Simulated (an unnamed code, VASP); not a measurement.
# Two plane-wave programs on GaBSb2

```
B Sb Ga
1.0
    -2.86412    2.86412    5.58145
     2.86412   -2.86412    5.58145
     2.86412    2.86412   -5.58145
B Sb Ga
2 4 2
Direct
  0.00000 0.00000 0.00000
  0.75000 0.25000 0.50000
  0.37500 0.32741 0.45241
  0.07741 0.62500 0.95241
  0.87500 0.92259 0.54759
  0.67259 0.12500 0.04759
  0.50000 0.50000 0.00000
  0.25000 0.75000 0.50000
```

Alike in both runs: task single point; functional r2SCAN; k mesh 6 × 6 × 6; no spin polarisation.

```csv
,VASP,unnamed code
version,VASP 6.6.1,unnamed code
potentials or method,"VASP PAW PBE potentials, release 64 (B, Sb, Ga_d)","plane waves, PAW"
plane-wave cutoff (eV),550,500
occupations,"gaussian, width 0.01 eV",fixed
valence electrons in the cell,52,92
```

VASP gave:

* gap on the k mesh at the Fermi level (eV): 0.55
* pressure (GPa): 0.2
* rms of the force components (eV/Å): 0.009

Question: What did the unnamed code give for the same quantities?

Answer: gap on the k mesh at the Fermi level (eV): 0.56; pressure (GPa): 0.0; rms of the force components (eV/Å): 0.000.

VASP's potentials were made for PBE, not for r2SCAN. VASP's potentials hold 52 valence electrons a cell and the unnamed code's 92, so a difference there can come from the potentials and not from the codes.

Neither program's run includes spin-orbit coupling.

Run times:

- unnamed code: 30 s of wall time on 4 threads of an Intel Xeon at 2.5 GHz (Skylake/Cascade Lake), started by `dft run input.yaml --threads 4 --pin off --max-ram 6451MiB --backend cpu --events-out ev --progress --plain --runs-dir out`.

Each run was timed once on a shared host, so it is rough. A time includes anything else that the run computed. The unnamed code was a development build.
